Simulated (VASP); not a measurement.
# CdO (Fm-3m) in VASP: notebook

CdO is run at these levels: HSE06, r2SCAN; tasks: single point.

All numbers are computed with VASP 6.6.1; they aren't measurements. Logs are shortened: lines on timing, memory, paths and dates and some standing lists are left out, and cuts for length are marked.

### 1 The cell of the first run

The structure is cubic, space group Fm-3m (No. 225). The conventional cell has a = 4.706 Å, b = 4.706 Å, c = 4.706 Å, α = 90.00°, β = 90.00°, γ = 90.00°. Cd (site symmetry m-3m) has 6 O at 2.35 Å within 3.1 Å. Within 3.1 Å of O (site symmetry m-3m) lie 6 Cd at 2.35 Å.

### 2 Single point, HSE06

Contents of POSCAR:

```
CdO
1.0
    0.0000000000      2.3530040401      2.3530040401
    2.3530040401      0.0000000000      2.3530040401
    2.3530040401      2.3530040401      0.0000000000
Cd O
1 1
Direct
    0.0000000000      0.0000000000      0.0000000000
    0.5000000000      0.5000000000      0.5000000000
```

Contents of INCAR.step1:

```
PREC = Accurate
ENCUT = 520
EDIFF = 1E-5
ISMEAR = -1
SIGMA = 0.02
LREAL = False
LASPH = True
NELM = 120
ALGO = Normal
ISIF = 2
LWAVE = True
LCHARG = False
NBANDS = 20
GGA = PE
GGA_COMPAT = False
```

Contents of INCAR.step2:

```
PREC = Accurate
ENCUT = 520
EDIFF = 1E-6
ISMEAR = -1
SIGMA = 0.02
LREAL = False
LASPH = True
NELM = 120
ALGO = Normal
ISIF = 2
LWAVE = False
LCHARG = False
GGA = PE
LHFCALC = True
HFSCREEN = 0.2079
PRECFOCK = Normal
NBANDS = 20
ISTART = 1
GGA_COMPAT = False
```

Contents of KPOINTS:

```
Automatic mesh
0
Gamma
  4 4 4
```

Potentials or basis: VASP PAW PBE potentials, release 64 (Cd_sv_GW, O).

The run is started by

```bash
cat potpaw_PBE.64/Cd_sv_GW/POTCAR potpaw_PBE.64/O/POTCAR > POTCAR
cp INCAR.step1 INCAR
mpirun -np 1 vasp_std > vasp.out
cp INCAR.step2 INCAR
mpirun -np 1 vasp_std > vasp.out
```

OUTCAR:

```text
PREC = Accurate
   ENCUT = 520
   EDIFF = 1E-6
   ISMEAR = -1
   LREAL = False
   LASPH = True
   NELM = 120
   ISIF = 2
   GGA = PE
   LHFCALC = True
   HFSCREEN = 0.2079
   PRECFOCK = Normal
   ISTART = 1

 ion  position               nearest neighbor table
   1  0.000  0.000  0.000-
   2  0.500  0.500  0.500-

  LATTYP: Found a face centered cubic cell.
 ALAT       =     4.7060080802

  Lattice vectors:

 A1 = (   0.0000000000,   2.3530040401,   2.3530040401)
 A2 = (   2.3530040401,   0.0000000000,   2.3530040401)
 A3 = (   2.3530040401,   2.3530040401,   0.0000000000)

Analysis of symmetry for initial positions (statically):
=====================================================================
 Subroutine PRICEL returns:
 Original cell was already a primitive cell.

 Routine SETGRP: Setting up the symmetry group for a
 face centered cubic supercell.

 Subroutine GETGRP returns: Found 48 space group operations
 (whereof 48 operations were pure point group operations)
 out of a pool of 48 trial point group operations.

The static configuration has the point symmetry O_h .

Analysis of symmetry for dynamics (positions and initial velocities):
=====================================================================
 Subroutine PRICEL returns:
 Original cell was already a primitive cell.

 Routine SETGRP: Setting up the symmetry group for a
 face centered cubic supercell.

 Subroutine GETGRP returns: Found 48 space group operations
 (whereof 48 operations were pure point group operations)
 out of a pool of 48 trial point group operations.

The dynamic configuration has the point symmetry O_h .

 Subroutine INISYM returns: Found 48 space group operations
 (whereof 48 operations are pure point group operations),
 and found     1 'primitive' translations

----------------------------------------------------------------------------------------

                                     Primitive cell

  volume of cell :      26.0554

  direct lattice vectors                    reciprocal lattice vectors
     0.000000000  2.353004040  2.353004040    -0.212494323  0.212494323  0.212494323
     2.353004040  0.000000000  2.353004040     0.212494323 -0.212494323  0.212494323
     2.353004040  2.353004040  0.000000000     0.212494323  0.212494323 -0.212494323

  length of vectors
     3.327650226  3.327650226  3.327650226     0.368050963  0.368050963  0.368050963

  position of ions in fractional coordinates (direct lattice)
     0.000000000  0.000000000  0.000000000
     0.500000000  0.500000000  0.500000000

  ion indices of the primitive-cell ions
   primitive index   ion index
                 1           1
                 2           2

----------------------------------------------------------------------------------------

 KPOINTS: Automatic mesh

Automatic generation of k-mesh.
 Grid dimensions read from file:
 generate k-points for:    4    4    4

 Generating k-lattice:

  Cartesian coordinates                     Fractional coordinates (reciprocal lattice)
    -0.053123581  0.053123581  0.053123581     0.250000000  0.000000000  0.000000000
     0.053123581 -0.053123581  0.053123581     0.000000000  0.250000000  0.000000000
     0.053123581  0.053123581 -0.053123581     0.000000000  0.000000000  0.250000000

  Length of vectors
     0.092012741  0.092012741  0.092012741

  Shift w.r.t. Gamma in fractional coordinates (k-lattice)
     0.000000000  0.000000000  0.000000000

 Subroutine IBZKPT returns following result:
 ===========================================

 Found      8 irreducible k-points:

 Following reciprocal coordinates:
            Coordinates               Weight
  0.000000  0.000000  0.000000      1.000000
  0.250000  0.000000  0.000000      8.000000
  0.500000  0.000000  0.000000      4.000000
  0.250000  0.250000  0.000000      6.000000
  0.500000  0.250000  0.000000     24.000000
 -0.250000  0.250000  0.000000     12.000000
  0.500000  0.500000  0.000000      3.000000
 -0.250000  0.500000  0.250000      6.000000
   k-points           NKPTS =      8   k-points in BZ     NKDIM =     64   number of bands    NBANDS=     20
   number of dos      NEDOS =    301   number of ions     NIONS =      2
   total plane-waves  NPLWV =  21952
   dimension x,y,z NGX =    28 NGY =   28 NGZ =   28
   dimension x,y,z NGXF=    56 NGYF=   56 NGZF=   56
   ions per type =               1   1
   NGX,Y,Z   is equivalent  to a cutoff of  13.99, 13.99, 13.99 a.u.
   NGXF,Y,Z  is equivalent  to a cutoff of  27.98, 27.98, 27.98 a.u.
 SYSTEM =  unknown system
   PREC   = accura    normal or accurate (medium, high low for compatibility)
   ISTART =      1    job   : 0-new  1-cont  2-samecut
   ICHARG =      0    charge: 1-file 2-atom 10-const
   ISPIN  =      1    spin polarized calculation?
   LNONCOLLINEAR =      F non collinear calculations
   LSORBIT =      F    spin-orbit coupling
   LASPH  =      T    aspherical Exc in radial PAW
   ENCUT  =  520.0 eV  38.22 Ry    6.18 a.u.   6.19  6.19  6.19*2*pi/ulx,y,z
   NELM   =    120;   NELMIN=  2; NELMDL=  0     # of ELM steps
   EDIFF  = 0.1E-05   stopping-criterion for ELM
   LREAL  =      F    real-space projection
   EDIFFG = 0.1E-04   stopping-criterion for IOM
   NSW    =      0    number of steps for IOM
   IBRION =     -1    ionic relax: 0-MD 1-quasi-New 2-CG
   NFREE  =      0    steps in history (QN), initial steepest desc. (CG)
   ISIF   =      2    stress and relaxation
   ISYM   =      3    0-nonsym 1-usesym 2-fastsym
   POTIM  = 0.5000    time-step for ionic-motion
   TEBEG  =    0.0;   TEEND  =   0.0 temperature during run
   PSTRESS=    0.0 pullay stress
   NELECT =      26.0000    total number of electrons
   NUPDOWN=      -1.0000    fix difference up-down
   EMIN   =  10.00;   EMAX   =-10.00  energy-range for DOS
   EFERMI =   0.00;   METHOD = LEGACY
   ISMEAR =    -1;   SIGMA  =   0.02  broadening in eV -4-tet -1-fermi 0-gaus
   EFERMI_NEDOS =   21; number of points for ismear=-14 and -15
   IALGO  =     38    algorithm
   IMIX   =      1    mixing-type and parameters
     AMIX     =   0.40;   BMIX     =  1.00
     AMIX_MAG =   1.60;   BMIX_MAG =  1.00
  volume/ion in A,a.u.               =      13.03        87.92
  Fermi-wavevector in a.u.,A,eV,Ry     =   1.635937  3.091473 36.413140  2.676290
  Thomas-Fermi vector in A             =   2.727327
   LORBIT       =      0    0 simple, 1 ext, 2 COOP (PROOUT), +10 PAW based schemes
   GGA     = PE    functional components
   LHFCALC =     T    Hartree Fock is set to
   PRECFOCK=normal    Normal, Fast or Accurate (Low or Medium for compatibility)
   ENCUT4O =  -1.0   cutoff for four orbital integrals eV
   NKREDX  =     1    reduce k-point grid by
   NKREDY  =     1    reduce k-point grid by
   NKREDZ  =     1    reduce k-point grid by
   AEXX    =    0.2500 exact exchange contribution
   HFSCREEN=    0.2079 screening length (either q_TF or 0.3 A-1)
   HFSCREENC=   0.2079 screening length for correlation (either q_TF or 0.3 A-1)
   ENCUTFOCK=  -1.0 apply spherical cutoff to Coloumb kernel
   IVDW    =     0    specifies the selected vdW correction
   LEPSILON=     F    determine dielectric tensor
   LRPA    =     F    only Hartree local field effects (RPA)
 non-spin polarized calculation
  energy-cutoff  :      520.00
  volume of cell :       26.06
 maximum number of plane-waves:       725
 NGX is ok and might be reduce to    28

 number of electron      26.0000006 magnetization

 Free energy of the ion-electron system (eV)
  ---------------------------------------------------
  ext. energy  EPLUGINS =         0.00000000
  ---------------------------------------------------
  free energy    TOTEN  =       -10.09199480 eV

  energy without entropy =      -10.09199480  energy(sigma->0) =      -10.09199480

 E-fermi :   4.3983     XC(G=0):  -9.6923

 val. band max:        3.9179778466   @ k =   0.5000   0.0000   0.0000
 cond. band min:       4.8370845469   @ k =   0.0000   0.0000   0.0000
 fundamental gap:      0.9191067003
 Fermi energy:         4.3983127435

 k-point     1 :       0.0000    0.0000    0.0000
  band No.  band energies     occupation
      1    -101.2350      2.00000
      2     -60.9982      2.00000
      3     -60.9981      2.00000
      4     -60.9981      2.00000
      5     -14.9850      2.00000
      6      -3.6499      2.00000
[... 12 lines left out ...]
     19      24.3338      0.00000
     20      24.3338      0.00000

 k-point     2 :       0.2500    0.0000    0.0000
  band No.  band energies     occupation
      1    -101.2341      2.00000
      2     -61.0065      2.00000
      3     -60.9984      2.00000
      4     -60.9984      2.00000
      5     -14.5977      2.00000
      6      -3.9357      2.00000
[... 12 lines left out ...]
     19      25.2426      0.00000
     20      25.2426      0.00000

 k-point     3 :       0.5000    0.0000    0.0000
  band No.  band energies     occupation
      1    -101.2336      2.00000
      2     -61.0164      2.00000
      3     -60.9999      2.00000
      4     -60.9999      2.00000
      5     -14.1687      2.00000
      6      -4.4915      2.00000
[... 12 lines left out ...]
     19      26.4203      0.00000
     20      27.9995      0.00000

 k-point     4 :       0.2500    0.2500    0.0000
  band No.  band energies     occupation
      1    -101.2341      2.00000
      2     -61.0066      2.00000
      3     -61.0013      2.00000
      4     -61.0013      2.00000
      5     -14.5620      2.00000
      6      -3.9939      2.00000
[... 12 lines left out ...]
     19      28.4417      0.00000
     20      29.4257      0.00000

 k-point     5 :       0.5000    0.2500    0.0000
  band No.  band energies     occupation
      1    -101.2335      2.00000
      2     -61.0130      2.00000
      3     -61.0048      2.00000
      4     -61.0024      2.00000
      5     -14.2521      2.00000
      6      -4.0537      2.00000
[... 12 lines left out ...]
     19      27.7863      0.00000
     20      28.9856      0.00000

 k-point     6 :      -0.2500    0.2500    0.0000
  band No.  band energies     occupation
      1    -101.2337      2.00000
      2     -61.0109      2.00000
      3     -61.0057      2.00000
      4     -61.0003      2.00000
      5     -14.2845      2.00000
      6      -4.2016      2.00000
[... 12 lines left out ...]
     19      25.3862      0.00000
     20      26.5881      0.00000

 k-point     7 :       0.5000    0.5000    0.0000
  band No.  band energies     occupation
      1    -101.2331      2.00000
      2     -61.0148      2.00000
      3     -61.0039      2.00000
      4     -61.0039      2.00000
      5     -14.3295      2.00000
      6      -4.0935      2.00000
[... 12 lines left out ...]
     19      29.1348      0.00000
     20      30.1210      0.00000

 k-point     8 :      -0.2500    0.5000    0.2500
  band No.  band energies     occupation
      1    -101.2333      2.00000
      2     -61.0098      2.00000
      3     -61.0098      2.00000
      4     -61.0045      2.00000
      5     -14.2225      2.00000
      6      -3.8671      2.00000
[... 12 lines left out ...]
     19      24.2708      0.00000
     20      31.1514      0.00000

------------------------ aborting loop because EDIFF is reached ----------------------------------------

  FORCE on cell =-STRESS in cart. coord.  units (eV):
  Direction    XX          YY          ZZ          XY          YZ          ZX
  --------------------------------------------------------------------------------------
  -------------------------------------------------------------------------------------
  Total       -0.3829370     -0.3829370     -0.3829370     -0.0000000     -0.0000000     -0.0000000
  in kB      -23.5472353    -23.5472353    -23.5472353     -0.0000000     -0.0000000     -0.0000000
  external PRESSURE =     -23.5472353 kB  Pullay stress =       0.0000000 kB

 VOLUME and BASIS-vectors are now :
 -----------------------------------------------------------------------------
  energy-cutoff  :      520.00
  volume of cell :       26.06
      direct lattice vectors                 reciprocal lattice vectors
     0.000000000  2.353004040  2.353004040    -0.212494323  0.212494323  0.212494323
     2.353004040  0.000000000  2.353004040     0.212494323 -0.212494323  0.212494323
     2.353004040  2.353004040  0.000000000     0.212494323  0.212494323 -0.212494323

 POSITION                                       TOTAL-FORCE (eV/Angst)
 -----------------------------------------------------------------------------------
      0.00000      0.00000      0.00000        -0.000000      0.000000      0.000000
      2.35300      2.35300      2.35300         0.000000     -0.000000     -0.000000
 -----------------------------------------------------------------------------------
    total drift:                               -0.000000      0.000001      0.000001

  FREE ENERGIE OF THE ION-ELECTRON SYSTEM (eV)
  ---------------------------------------------------
  free  energy   TOTEN  =       -10.0919948010 eV

  energy  without entropy=      -10.0919948010  energy(sigma->0) =      -10.09199480
```

Wall time 13 min (1 thread of Intel Xeon Platinum 8259CL at 2.50GHz (Skylake/Cascade Lake), shared host); peak memory 0.27 GiB.

What came out:

```
Free energy            : -10.0920 eV
Pressure               : -2.4 GPa
Band gap on the k mesh : 0.92 eV (least direct gap 2.29 eV)
```

Caveat: the k points lie up to 0.58 Å⁻¹ apart; the PAW data sets were made with another functional, which shifts forces and pressure a little.

### 3 Single point, r2SCAN

POSCAR is that of step 2.

Contents of INCAR.step1:

```
SYSTEM = CdO
  ALGO = Normal
  EDIFF = 1E-5
  ENCUT = 770
  GGA = PE
  GGA_COMPAT = .FALSE.
  ISMEAR = 1
  LASPH = .TRUE.
  LCHARG = .FALSE.
  LREAL = .FALSE.
  LWAVE = .TRUE.
  NBANDS = 20
  NELM = 120
  PREC = Accurate
  SIGMA = 0.001
```

Contents of INCAR.step2:

```
SYSTEM = CdO
  ALGO = Normal
  EDIFF = 1E-6
  ENCUT = 770
  GGA_COMPAT = .FALSE.
  ISIF = 2
  ISMEAR = 1
  ISTART = 1
  LASPH = .TRUE.
  LCHARG = .FALSE.
  LMIXTAU = .TRUE.
  LREAL = .FALSE.
  LWAVE = .FALSE.
  METAGGA = R2SCAN
  NBANDS = 20
  NELM = 120
  PREC = Accurate
  SIGMA = 0.001
```

Contents of KPOINTS:

```
k-points
0
G
  6 6 6
  0 0 0
```

Potentials or basis: VASP PAW PBE potentials, release 64 (Cd_sv_GW, O).

The run is started by

```bash
cat potpaw_PBE.64/Cd_sv_GW/POTCAR potpaw_PBE.64/O/POTCAR > POTCAR
cp INCAR.step1 INCAR
mpirun -np 1 vasp_std > vasp.out
cp INCAR.step2 INCAR
mpirun -np 1 vasp_std > vasp.out
```

OUTCAR:

```text
SYSTEM = CdO
   EDIFF = 1E-6
   ENCUT = 770
   ISIF = 2
   ISMEAR = 1
   ISTART = 1
   LASPH = .TRUE.
   LREAL = .FALSE.
   METAGGA = R2SCAN
   NELM = 120
   PREC = Accurate

 ion  position               nearest neighbor table
   1  0.000  0.000  0.000-
   2  0.500  0.500  0.500-

  LATTYP: Found a face centered cubic cell.
 ALAT       =     4.7060080802

  Lattice vectors:

[... 541 lines left out ...]
     19      26.2790      0.00000
     20      29.9254      0.00000

------------------------ aborting loop because EDIFF is reached ----------------------------------------

  FORCE on cell =-STRESS in cart. coord.  units (eV):
  Direction    XX          YY          ZZ          XY          YZ          ZX
  --------------------------------------------------------------------------------------
  -------------------------------------------------------------------------------------
  Total       -0.0680952     -0.0680952     -0.0680952      0.0000000      0.0000000      0.0000000
  in kB       -4.1872539     -4.1872539     -4.1872539      0.0000000      0.0000000      0.0000000
  external PRESSURE =      -4.1872539 kB  Pullay stress =       0.0000000 kB

 VOLUME and BASIS-vectors are now :
 -----------------------------------------------------------------------------
  energy-cutoff  :      770.00
  volume of cell :       26.06
      direct lattice vectors                 reciprocal lattice vectors
     0.000000000  2.353004040  2.353004040    -0.212494323  0.212494323  0.212494323
     2.353004040  0.000000000  2.353004040     0.212494323 -0.212494323  0.212494323
     2.353004040  2.353004040  0.000000000     0.212494323  0.212494323 -0.212494323

 POSITION                                       TOTAL-FORCE (eV/Angst)
 -----------------------------------------------------------------------------------
      0.00000      0.00000      0.00000         0.000000     -0.000000     -0.000000
      2.35300      2.35300      2.35300        -0.000000      0.000000      0.000000
 -----------------------------------------------------------------------------------
    total drift:                                0.000000      0.000000      0.000000

  FREE ENERGIE OF THE ION-ELECTRON SYSTEM (eV)
  ---------------------------------------------------
  free  energy   TOTEN  =       -28.6709825334 eV

  energy  without entropy=      -28.6709825334  energy(sigma->0) =      -28.67098253
```

OSZICAR.step1:

```text
N       E                     dE             d eps       ncg     rms          rms(c)
DAV:   1     0.545832892013E+03    0.54583E+03   -0.18704E+04   648   0.244E+03
DAV:   2     0.404399942712E+02   -0.50539E+03   -0.47739E+03   656   0.713E+02
DAV:   3    -0.858294994815E+01   -0.49023E+02   -0.48095E+02   980   0.265E+02
DAV:   4    -0.957946109825E+01   -0.99651E+00   -0.99565E+00   840   0.357E+01
DAV:   5    -0.961939263465E+01   -0.39932E-01   -0.39930E-01   892   0.782E+00    0.148E+01
DAV:   6    -0.786692583141E+01    0.17525E+01   -0.89108E+00   976   0.496E+01    0.158E+01
DAV:   7    -0.783734482530E+01    0.29581E-01   -0.87734E-01   980   0.111E+01    0.971E+00
DAV:   8    -0.782562247185E+01    0.11722E-01   -0.18445E-01   860   0.555E+00    0.838E-01
DAV:   9    -0.781646880898E+01    0.91537E-02   -0.46281E-02   924   0.253E+00    0.144E-01
DAV:  10    -0.781656891655E+01   -0.10011E-03   -0.20592E-03   764   0.454E-01    0.636E-02
DAV:  11    -0.781657590181E+01   -0.69853E-05   -0.13654E-04   888   0.105E-01    0.179E-02
DAV:  12    -0.781657575019E+01    0.15162E-06   -0.73939E-06   484   0.328E-02
   1 F= -.78165758E+01 E0= -.78165745E+01  d E =-.388524E-05
```

It took 2.8 min on 1 thread of Intel Xeon Platinum 8259CL at 2.50GHz (Skylake/Cascade Lake), shared host; peak memory 0.18 GiB.

What came out:

```yaml
Free_energy: -28.6710 eV
Pressure: -0.4 GPa
Band_gap_on_the_k_mesh: 0.10 eV (least direct gap 1.46 eV)
```

Caveat: semilocal functionals underestimate gaps, and a narrow one can read as zero; the PAW data sets were made with another functional, which shifts forces and pressure a little. A k mesh can miss the band edges.
